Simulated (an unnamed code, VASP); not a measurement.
**Zn4HO4 in VASP and in the unnamed code**

```
Zn O H
1.0
     5.60988    0.00000    0.00000
     0.00000    5.60988    0.00000
     0.00000    0.00000    3.27903
Zn O H
4 4 1
Direct
  0.18163 0.18163 0.50000
  0.81837 0.81837 0.50000
  0.68163 0.31837 0.00000
  0.31837 0.68163 0.00000
  0.81847 0.18153 0.50000
  0.18153 0.81847 0.50000
  0.68153 0.68153 0.00000
  0.31847 0.31847 0.00000
  0.99992 0.56837 0.12500
```

Alike in both runs: task single point; functional PBE; k mesh 4 × 4 × 8; occupations gaussian, width 0.05 eV; no spin polarisation.

```csv
,VASP,unnamed code
version,VASP 6.6.1,unnamed code
potentials or method,"VASP PAW PBE potentials, release 64 (Zn, O, H)","scalar-relativistic, plane waves, PAW"
plane-wave cutoff (eV),520,420
valence electrons in the cell,73,73
```

|  | VASP | unnamed code | unnamed code less VASP |
| --- | --- | --- | --- |
| gap on the k mesh at the Fermi level (eV) | none | none | - |
| pressure (GPa) | 3.4 | 2.7 | -0.75 |
| traceless stress, the component that is largest in VASP (GPa) | -1.46 | -1.42 | +0.043 |
| rms of the force components (eV/Å) | 0.282 | 0.281 | -0.0008 |

Atom by atom the forces differ by 0.002 eV/Å (rms over components). A gap of «none» marks a metal or a gap that the smearing closes. With one functional, cell and mesh, what is left measures potentials, basis and numerics.

Time and hardware:

|  | VASP | unnamed code |
| --- | --- | --- |
| wall time | not given | 26 s |
| run on | 1 core | 4 threads |
| processor | Intel Xeon 6975P-C (Granite Rapids) | Arm Neoverse N1 |
| launch command | `mpirun -np 1 vasp_std > vasp.out` | `dft run input.yaml --threads 4 --pin off --max-ram 8192MiB --backend cpu --events-out ev --progress --plain --runs-dir out` |

Each run was timed once on a host shared with other jobs, which can slow it. A time includes anything else that the run computed. The unnamed code was a development build. These times show the scale of the cost.
